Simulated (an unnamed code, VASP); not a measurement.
SnSe in VASP and in the unnamed code

```
Sn Se
1.0
    11.26566    0.00000    0.00000
     0.00000    4.13337    0.00000
     0.00000    0.00000    4.39972
Sn Se
4 4
Direct
  0.87700 0.75000 0.90900
  0.62300 0.25000 0.40900
  0.37700 0.75000 0.59100
  0.12300 0.25000 0.09100
  0.64300 0.75000 0.98400
  0.85700 0.25000 0.48400
  0.14300 0.75000 0.51600
  0.35700 0.25000 0.01600
```

Alike in both runs: task single point; functional PBE; k mesh 3 × 6 × 6; occupations fermi-dirac, width 0.05 eV; no spin polarisation.

|  | VASP | unnamed code |
| --- | --- | --- |
| version | VASP 6.6.1 | unnamed code |
| potentials or method | VASP PAW PBE potentials, release 64 (Sn_d, Se) | unnamed-code PAW |
| plane-wave cutoff (eV) | 520 | 420 |
| valence electrons in the cell | 80 | 120 |

VASP gave:

| Quantity | Value |
| --- | --- |
| gap on the k mesh at the Fermi level (eV) | 0.53 |
| least direct gap on the mesh (eV) | 0.70 |
| pressure (GPa) | 5.0 |
| traceless stress, the component that is largest in VASP (GPa) | 2.19 |
| rms of the force components (eV/Å) | 0.304 |

Problem. What did the unnamed code give for the same quantities?

Solution. gap on the k mesh at the Fermi level (eV): 0.53; least direct gap on the mesh (eV): 0.71; pressure (GPa): 5.0; traceless stress, the component that is largest in VASP (GPa): 2.16; rms of the force components (eV/Å): 0.294.

Atom by atom the forces differ by 0.010 eV/Å (rms over components). With one functional, cell and mesh, what is left measures potentials, basis and numerics. VASP's potentials hold 80 valence electrons a cell and the unnamed code's 120, so a difference there can come from the potentials and not from the codes.

Noted on the unnamed code's run: odd divisions of the mesh miss points on the zone boundary, where band edges often lie, so the gap on the mesh can be too wide.

Run times:

- unnamed code: 15 s of wall time on 2 threads of an Arm Neoverse V1, started by `dft run input.yaml --threads 2 --pin off --max-ram 5120MiB --backend cpu --events-out ev --progress --plain --runs-dir out`.

Each time is that of a single run on a shared host, so it is rough. A time includes anything else that the run computed. The unnamed code was a development build. These times show the scale of the cost.
